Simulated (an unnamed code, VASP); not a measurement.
**TePb in VASP and in the unnamed code**

```
Pb Te
1.0
    -0.17738    3.22117    3.22117
     3.22117   -0.17738    3.22117
     3.22117    3.22117   -0.17738
Pb Te
1 1
Direct
  0.00000 0.00000 0.00000
  0.50000 0.50000 0.50000
```

Change from the starting cell: epitaxial_111 strain +4.0%.

Alike in both runs: task single point; functional r2SCAN; k mesh 8 × 8 × 8; no spin polarisation.

|  | VASP | unnamed code |
| --- | --- | --- |
| version | VASP 6.6.1 | unnamed code |
| potentials or method | VASP PAW PBE potentials, release 64 (Pb_d, Te) | plane waves, PAW |
| plane-wave cutoff (eV) | 520 | 500 |
| occupations | gaussian, width 0.01 eV | fixed |
| valence electrons in the cell | 20 | 30 |

|  | VASP | unnamed code | unnamed code less VASP |
| --- | --- | --- | --- |
| gap on the k mesh at the Fermi level (eV) | 0.64 | 0.64 | -0.003 |
| pressure (GPa) | -1.5 | -1.5 | +0.01 |
| traceless stress, the component that is largest in VASP (GPa) | 0.75 | 0.75 | 0.000 |

VASP's potentials were made for PBE, not for r2SCAN. VASP's potentials hold 20 valence electrons a cell and the unnamed code's 30, so a difference there can come from the potentials and not from the codes.

Spin-orbit coupling is off throughout.

Run times:

|  | VASP | unnamed code |
| --- | --- | --- |
| wall time | not given | 4.6 s |
| run on | 1 core | 2 threads |
| processor | AMD EPYC 7R13 (Zen 3) | AMD EPYC 7R13 (Zen 3) |
| launch command | `mpirun -np 1 vasp_std > vasp.out` | `dft run input.yaml --threads 2 --pin off --max-ram 18432MiB --backend cpu --events-out ev --progress --plain --runs-dir out` |

Each run was timed once on a shared host, so it is rough. A run may also have computed things that aren't shown. The unnamed code was a development build. These times show the scale of the cost.
